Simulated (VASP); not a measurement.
# Na2Ag (P6/mmm) in VASP: notebook

Na2Ag is run at these levels: PBE; tasks: single point, relaxation of cell and atoms.

Everything below comes from runs of VASP 6.6.1. Logs are shortened: lines on timing, memory, paths and dates and some standing lists are left out, and cuts for length are marked.

## (1) The cell of the first run

Symmetry: P6/mmm, No. 191, hexagonal system. The conventional cell has a = 4.820 Å, b = 4.820 Å, c = 3.064 Å, α = 90.00°, β = 90.00°, γ = 120.00°. Na (site symmetry -6m2) has 5 Na at 2.78 to 3.06 Å and 6 Ag at 3.18 Å within 3.7 Å. Ag (site symmetry 6/mmm) has 2 Ag at 3.06 Å and 12 Na at 3.18 Å within 4.0 Å.

## (2) Single point, PBE

INCAR

```
SYSTEM = Na2Ag
PREC     = Accurate       ! precision mode
ENCUT    = 520            ! plane-wave cutoff, eV
EDIFF    = 1E-6           ! SCF threshold, eV
ISMEAR   = 0              ! smearing method
SIGMA    = 0.1            ! smearing width, eV
LREAL    = .False.        ! projectors in reciprocal space
LASPH    = .True.         ! aspherical terms in the spheres
NELM     = 80             ! most SCF steps
ALGO     = Fast           ! electronic algorithm
ISIF     = 2              ! what is computed and relaxed
LWAVE    = .False.        ! write WAVECAR
LCHARG   = .False.        ! write CHGCAR
GGA      = PE             ! functional
NBANDS   = 20             ! bands
```

KPOINTS

```
Automatic mesh
0
Gamma
  6 6 6
  0 0 0
```

POSCAR

```
Na2Ag
1.0
    4.8201845982      0.0000000000      0.0000000000
   -2.4100922991      4.1744023130      0.0000000000
    0.0000000000      0.0000000000      3.0641458005
Na Ag
2 1
Direct
    0.3333333333      0.6666666667      0.5000000000
    0.6666666667      0.3333333333      0.5000000000
    0.0000000000      0.0000000000      0.0000000000
```

Potentials or basis: VASP PAW PBE potentials, release 64 (Na_pv, Ag).

Started as:

```
$ cat potpaw_PBE.64/Na_pv/POTCAR potpaw_PBE.64/Ag/POTCAR > POTCAR
$ mpirun -np 1 vasp_std > vasp.out
```

OUTCAR:

```text
SYSTEM = Na2Ag
   PREC = Accurate
   ENCUT = 520
   EDIFF = 1E-6
   ISMEAR = 0
   LREAL = .False.
   LASPH = .True.
   NELM = 80
   ISIF = 2
   GGA = PE

 ion  position               nearest neighbor table
   1  0.333  0.667  0.500-   2 2.78   2 2.78   2 2.78   3 3.18   3 3.18   3 3.18   3 3.18   3 3.18
                             3 3.18
   2  0.667  0.333  0.500-   1 2.78   1 2.78   1 2.78   3 3.18   3 3.18   3 3.18   3 3.18   3 3.18
                             3 3.18
   3  0.000  0.000  0.000-   1 3.18   2 3.18   1 3.18   2 3.18   2 3.18   2 3.18   1 3.18   1 3.18
                             2 3.18   2 3.18   1 3.18   1 3.18

  LATTYP: Found a hexagonal cell.
 ALAT       =     4.8201845982
 C/A-ratio  =     0.6356905504

  Lattice vectors:

 A1 = (   4.8201845982,   0.0000000000,   0.0000000000)
 A2 = (  -2.4100922991,   4.1744023130,   0.0000000000)
 A3 = (   0.0000000000,   0.0000000000,   3.0641458005)

Analysis of symmetry for initial positions (statically):
=====================================================================
 Subroutine PRICEL returns:
 Original cell was already a primitive cell.

 Routine SETGRP: Setting up the symmetry group for a
 hexagonal supercell.

 Subroutine GETGRP returns: Found 24 space group operations
 (whereof 24 operations were pure point group operations)
 out of a pool of 24 trial point group operations.

The static configuration has the point symmetry D_6h.

Analysis of symmetry for dynamics (positions and initial velocities):
=====================================================================
 Subroutine PRICEL returns:
 Original cell was already a primitive cell.

 Routine SETGRP: Setting up the symmetry group for a
 hexagonal supercell.

 Subroutine GETGRP returns: Found 24 space group operations
 (whereof 24 operations were pure point group operations)
 out of a pool of 24 trial point group operations.

The dynamic configuration has the point symmetry D_6h.

 Subroutine INISYM returns: Found 24 space group operations
 (whereof 24 operations are pure point group operations),
 and found     1 'primitive' translations

----------------------------------------------------------------------------------------

                                     Primitive cell

  volume of cell :      61.6549

  direct lattice vectors                    reciprocal lattice vectors
     4.820184598  0.000000000  0.000000000     0.207460934  0.119777626  0.000000000
    -2.410092299  4.174402313  0.000000000     0.000000000  0.239555252  0.000000000
     0.000000000  0.000000000  3.064145800     0.000000000  0.000000000  0.326355228

  length of vectors
     4.820184598  4.820184598  3.064145800     0.239555252  0.239555252  0.326355228

  position of ions in fractional coordinates (direct lattice)
     0.333333333  0.666666667  0.500000000
     0.666666667  0.333333333  0.500000000
     0.000000000  0.000000000  0.000000000

  ion indices of the primitive-cell ions
   primitive index   ion index
                 1           1
                 2           2
                 3           3

----------------------------------------------------------------------------------------

 KPOINTS: Automatic mesh

Automatic generation of k-mesh.
 Grid dimensions read from file:
 generate k-points for:    6    6    6

 Generating k-lattice:

  Cartesian coordinates                     Fractional coordinates (reciprocal lattice)
     0.034576822  0.019962938  0.000000000     0.166666667  0.000000000  0.000000000
     0.000000000  0.039925875  0.000000000     0.000000000  0.166666667  0.000000000
     0.000000000  0.000000000  0.054392538     0.000000000  0.000000000  0.166666667

  Length of vectors
     0.039925875  0.039925875  0.054392538

  Shift w.r.t. Gamma in fractional coordinates (k-lattice)
     0.000000000  0.000000000  0.000000000

 Subroutine IBZKPT returns following result:
 ===========================================

 Found     28 irreducible k-points:

 Following reciprocal coordinates:
            Coordinates               Weight
  0.000000  0.000000  0.000000      1.000000
  0.166667 -0.000000  0.000000      6.000000
  0.333333  0.000000  0.000000      6.000000
  0.500000  0.000000  0.000000      3.000000
  0.166667  0.166667  0.000000      6.000000
  0.333333  0.166667  0.000000     12.000000
[... 16 lines left out ...]
  0.166667 -0.000000  0.500000      6.000000
  0.333333  0.000000  0.500000      6.000000
 [... further k-points ...]
   k-points           NKPTS =     28   k-points in BZ     NKDIM =     28   number of bands    NBANDS=     20
   number of dos      NEDOS =    301   number of ions     NIONS =      3
   total plane-waves  NPLWV =  31104
   dimension x,y,z NGX =    36 NGY =   36 NGZ =   24
   dimension x,y,z NGXF=    72 NGYF=   72 NGZF=   48
   ions per type =               2   1
   NGX,Y,Z   is equivalent  to a cutoff of  12.42, 12.42, 13.02 a.u.
   NGXF,Y,Z  is equivalent  to a cutoff of  24.83, 24.83, 26.04 a.u.
 SYSTEM =  Na2Ag
   PREC   = accura    normal or accurate (medium, high low for compatibility)
   ISTART =      0    job   : 0-new  1-cont  2-samecut
   ICHARG =      2    charge: 1-file 2-atom 10-const
   ISPIN  =      1    spin polarized calculation?
   LNONCOLLINEAR =      F non collinear calculations
   LSORBIT =      F    spin-orbit coupling
   LASPH  =      T    aspherical Exc in radial PAW
   ENCUT  =  520.0 eV  38.22 Ry    6.18 a.u.   8.96  8.96  5.70*2*pi/ulx,y,z
   NELM   =     80;   NELMIN=  2; NELMDL= -5     # of ELM steps
   EDIFF  = 0.1E-05   stopping-criterion for ELM
   LREAL  =      F    real-space projection
   EDIFFG = 0.1E-04   stopping-criterion for IOM
   NSW    =      0    number of steps for IOM
   IBRION =     -1    ionic relax: 0-MD 1-quasi-New 2-CG
   NFREE  =      0    steps in history (QN), initial steepest desc. (CG)
   ISIF   =      2    stress and relaxation
   ISYM   =      2    0-nonsym 1-usesym 2-fastsym
   POTIM  = 0.5000    time-step for ionic-motion
   TEBEG  =    0.0;   TEEND  =   0.0 temperature during run
   PSTRESS=    0.0 pullay stress
   NELECT =      25.0000    total number of electrons
   NUPDOWN=      -1.0000    fix difference up-down
   EMIN   =  10.00;   EMAX   =-10.00  energy-range for DOS
   EFERMI =   0.00;   METHOD = LEGACY
   ISMEAR =     0;   SIGMA  =   0.10  broadening in eV -4-tet -1-fermi 0-gaus
   EFERMI_NEDOS =   21; number of points for ismear=-14 and -15
   IALGO  =     68    algorithm
   IMIX   =      4    mixing-type and parameters
     AMIX     =   0.40;   BMIX     =  1.00
     AMIX_MAG =   1.60;   BMIX_MAG =  1.00
  volume/ion in A,a.u.               =      20.55       138.69
  Fermi-wavevector in a.u.,A,eV,Ry     =   1.211711  2.289802 19.976665  1.468243
  Thomas-Fermi vector in A             =   2.347218
   LORBIT       =      0    0 simple, 1 ext, 2 COOP (PROOUT), +10 PAW based schemes
   GGA     = PE    functional components
   LHFCALC =     F    Hartree Fock is set to
   AEXX    =    0.0000 exact exchange contribution
   IVDW    =     0    specifies the selected vdW correction
   LEPSILON=     F    determine dielectric tensor
   LRPA    =     F    only Hartree local field effects (RPA)
 non-spin polarized calculation
 RMM-DIIS sequential band-by-band and
 Gauss-broadening in eV      SIGMA  =   0.10
  energy-cutoff  :      520.00
  volume of cell :       61.65
 maximum number of plane-waves:      1685
 NGX is ok and might be reduce to    36

 number of electron      24.9999997 magnetization

 Free energy of the ion-electron system (eV)
  ---------------------------------------------------
  ext. energy  EPLUGINS =         0.00000000
  ---------------------------------------------------
  free energy    TOTEN  =        -5.02174751 eV

  energy without entropy =       -5.01273609  energy(sigma->0) =       -5.01724180

 E-fermi :   3.9137     XC(G=0):  -9.1874

 val. band max:        3.7308598224   @ k =   0.1667   0.1667   0.5000
 cond. band min:       3.9179186577   @ k =   0.3333   0.0000   0.5000
 fundamental gap:      0.1870588353
 Fermi energy:         3.9137452308

 k-point     1 :       0.0000    0.0000    0.0000
  band No.  band energies     occupation
      1     -20.9954      2.00000
      2     -20.9954      2.00000
      3     -20.8398      2.00000
      4     -20.8115      2.00000
      5     -20.8115      2.00000
      6     -20.7958      2.00000
[... 12 lines left out ...]
     19      14.2987      0.00000
     20      15.4051      0.00000

 k-point     2 :       0.1667   -0.0000    0.0000
  band No.  band energies     occupation
      1     -21.0004      2.00000
      2     -20.9873      2.00000
      3     -20.8372      2.00000
      4     -20.8208      2.00000
      5     -20.8064      2.00000
      6     -20.7984      2.00000
[... 12 lines left out ...]
     19      14.5039      0.00000
     20      15.5096      0.00000

 k-point     3 :       0.3333    0.0000    0.0000
  band No.  band energies     occupation
      1     -21.0099      2.00000
      2     -20.9682      2.00000
      3     -20.8422      2.00000
      4     -20.8305      2.00000
      5     -20.8051      2.00000
      6     -20.7971      2.00000
[... 12 lines left out ...]
     19      15.0534      0.00000
     20      15.8886      0.00000

 k-point     4 :       0.5000    0.0000    0.0000
  band No.  band energies     occupation
      1     -21.0143      2.00000
      2     -20.9562      2.00000
      3     -20.8555      2.00000
      4     -20.8252      2.00000
      5     -20.8104      2.00000
      6     -20.7927      2.00000
[... 12 lines left out ...]
     19      14.9113      0.00000
     20      15.4966      0.00000

 k-point     5 :       0.1667    0.1667    0.0000
  band No.  band energies     occupation
      1     -21.0099      2.00000
      2     -20.9702      2.00000
      3     -20.8392      2.00000
      4     -20.8325      2.00000
      5     -20.8031      2.00000
      6     -20.7976      2.00000
[... 12 lines left out ...]
     19      14.8888      0.00000
     20      15.7254      0.00000

 k-point     6 :       0.3333    0.1667    0.0000
  band No.  band energies     occupation
      1     -21.0195      2.00000
      2     -20.9447      2.00000
      3     -20.8657      2.00000
      4     -20.8252      2.00000
      5     -20.8104      2.00000
      6     -20.7888      2.00000
[... 12 lines left out ...]
     19      15.4821      0.00000
     20      15.7076      0.00000

 k-point     7 :       0.3333    0.3333    0.0000
  band No.  band energies     occupation
      1     -21.0259      2.00000
      2     -20.9050      2.00000
      3     -20.9050      2.00000
      4     -20.8178      2.00000
      5     -20.8178      2.00000
      6     -20.7835      2.00000
[... 12 lines left out ...]
     19      16.1050      0.00000
     20      16.1051      0.00000
[... 277 lines left out ...]
 k-point    20 :       0.3333    0.1667    0.3333
  band No.  band energies     occupation
      1     -21.0035      2.00000
      2     -20.9318      2.00000
      3     -20.9239      2.00000
      4     -20.9031      2.00000
      5     -20.8547      2.00000
      6     -20.7807      2.00000
[... 12 lines left out ...]
     19      12.4665      0.00000
     20      14.7141      0.00000

 k-point    21 :       0.3333    0.3333    0.3333
  band No.  band energies     occupation
      1     -21.0091      2.00000
      2     -20.9142      2.00000
      3     -20.9142      2.00000
      4     -20.8925      2.00000
      5     -20.8925      2.00000
      6     -20.7757      2.00000
[... 12 lines left out ...]
     19      12.6865      0.00000
     20      12.6865      0.00000

 k-point    22 :       0.0000    0.0000    0.5000
  band No.  band energies     occupation
      1     -20.9792      2.00000
      2     -20.9758      2.00000
      3     -20.9758      2.00000
      4     -20.9120      2.00000
      5     -20.7996      2.00000
      6     -20.7996      2.00000
[... 12 lines left out ...]
     19      11.3772      0.00000
     20      11.7332      0.00000

 k-point    23 :       0.1667   -0.0000    0.5000
  band No.  band energies     occupation
      1     -20.9808      2.00000
      2     -20.9751      2.00000
      3     -20.9681      2.00000
      4     -20.9159      2.00000
      5     -20.8081      2.00000
      6     -20.7948      2.00000
[... 12 lines left out ...]
     19      11.3754      0.00000
     20      12.5104      0.00000

 k-point    24 :       0.3333    0.0000    0.5000
  band No.  band energies     occupation
      1     -20.9900      2.00000
      2     -20.9645      2.00000
      3     -20.9492      2.00000
      4     -20.9261      2.00000
      5     -20.8286      2.00000
      6     -20.7858      2.00000
[... 12 lines left out ...]
     19      10.8887      0.00000
     20      14.6045      0.00000

 [... further k-points ...]

------------------------ aborting loop because EDIFF is reached ----------------------------------------

  FORCE on cell =-STRESS in cart. coord.  units (eV):
  Direction    XX          YY          ZZ          XY          YZ          ZX
  --------------------------------------------------------------------------------------
  -------------------------------------------------------------------------------------
  Total        2.1439861      2.1439861      1.3863173      0.0000000     -0.0000000     -0.0000000
  in kB       55.7141027     55.7141027     36.0251532      0.0000000     -0.0000000     -0.0000000
  external PRESSURE =      49.1511195 kB  Pullay stress =       0.0000000 kB

 VOLUME and BASIS-vectors are now :
 -----------------------------------------------------------------------------
  energy-cutoff  :      520.00
  volume of cell :       61.65
      direct lattice vectors                 reciprocal lattice vectors
     4.820184598  0.000000000  0.000000000     0.207460934  0.119777626  0.000000000
    -2.410092299  4.174402313  0.000000000     0.000000000  0.239555252  0.000000000
     0.000000000  0.000000000  3.064145800     0.000000000  0.000000000  0.326355228

 POSITION                                       TOTAL-FORCE (eV/Angst)
 -----------------------------------------------------------------------------------
     -0.00000      2.78293      1.53207        -0.000000      0.000000      0.000000
      2.41009      1.39147      1.53207         0.000000      0.000000      0.000000
      0.00000      0.00000      0.00000         0.000000      0.000000      0.000000
 -----------------------------------------------------------------------------------
    total drift:                                0.000000      0.000000     -0.000000

  FREE ENERGIE OF THE ION-ELECTRON SYSTEM (eV)
  ---------------------------------------------------
  free  energy   TOTEN  =        -5.0217475113 eV

  energy  without entropy=       -5.0127360875  energy(sigma->0) =       -5.01724180
```

Run time: 11 s. Hardware: 1 thread of Intel Xeon 6975P-C (Granite Rapids), shared host; peak memory 0.18 GiB.

What came out:

* Free energy: -5.0217 eV
* Pressure: 4.9 GPa
* Band gap on the k mesh: zero (an odd number of electrons rules out a gap without spin polarisation)

Caveat: the cell stands under pressure.

## (3) Single point, PBE

This run uses another cell than the first one, of 24.49 Å³/atom.

INCAR

```
PREC = Accurate
ENCUT = 520
EDIFF = 1E-6
ISMEAR = 0
SIGMA = 0.1
LREAL = F
LASPH = T
NELM = 60
ALGO = Normal
ISIF = 2
LWAVE = F
LCHARG = T
GGA = PE
LELF = T
LVHAR = T
NBANDS = 20
```

KPOINTS

```
Automatic mesh
0
Gamma
  6 6 6
```

POSCAR

```
Na2Ag
1.0
    5.2028399895      0.0000000000      0.0000000000
   -2.6014199948      4.5057916028      0.0000000000
    0.0000000000      0.0000000000      3.1344340014
Na Ag
2 1
Direct
    0.3333333333      0.6666666667      0.5000000000
    0.6666666667      0.3333333333      0.5000000000
    0.0000000000      0.0000000000      0.0000000000
```

Potentials or basis: VASP PAW PBE potentials, release 64 (Na_pv, Ag).

Started as:

```
$ cat potpaw_PBE.64/Na_pv/POTCAR potpaw_PBE.64/Ag/POTCAR > POTCAR
$ mpirun -np 1 vasp_std > vasp.out
```

Wall time 12 s (1 thread of Intel Xeon 6975P-C (Granite Rapids), shared host); peak memory 0.2 GiB.

Results (log left out):

* Free energy: -5.1945 eV
* Pressure: 0.0 GPa
* Band gap on the k mesh: zero (an odd number of electrons rules out a gap without spin polarisation)

Stress tensor (GPa, compression positive):
```
 0.13  0.00  0.00
 0.00  0.13  0.00
 0.00  0.00 -0.17
```

Levels at points of the mesh, in eV from the Fermi level:
| k point | band 8 | band 9 | band 10 | band 11 | band 12 | band 13 | band 14 | band 15 | band 16 | band 17 |
| --- | --- | --- | --- | --- | --- | --- | --- | --- | --- | --- |
| (0.00, 0.00, 0.00) | -4.76 | -4.47 | -4.47 | -3.93 | -3.93 | 1.92 | 1.92 | 3.62 | 3.62 | 3.62 |
| (0.50, 0.00, 0.00) | -4.56 | -4.37 | -3.94 | -3.94 | -3.33 | -2.33 | 0.63 | 2.17 | 7.23 | 8.33 |
| (0.00, 0.00, 0.50) | -4.64 | -4.31 | -4.31 | -4.02 | -0.62 | -0.56 | 5.39 | 5.39 | 6.56 | 6.56 |
| (0.50, 0.00, 0.50) | -4.65 | -4.32 | -4.25 | -3.84 | 0.64 | 0.71 | 0.89 | 3.16 | 3.67 | 5.32 |

[end of part 1 of 3]

The gap in the log of VASP goes by the Fermi energy; the results here count the filled bands.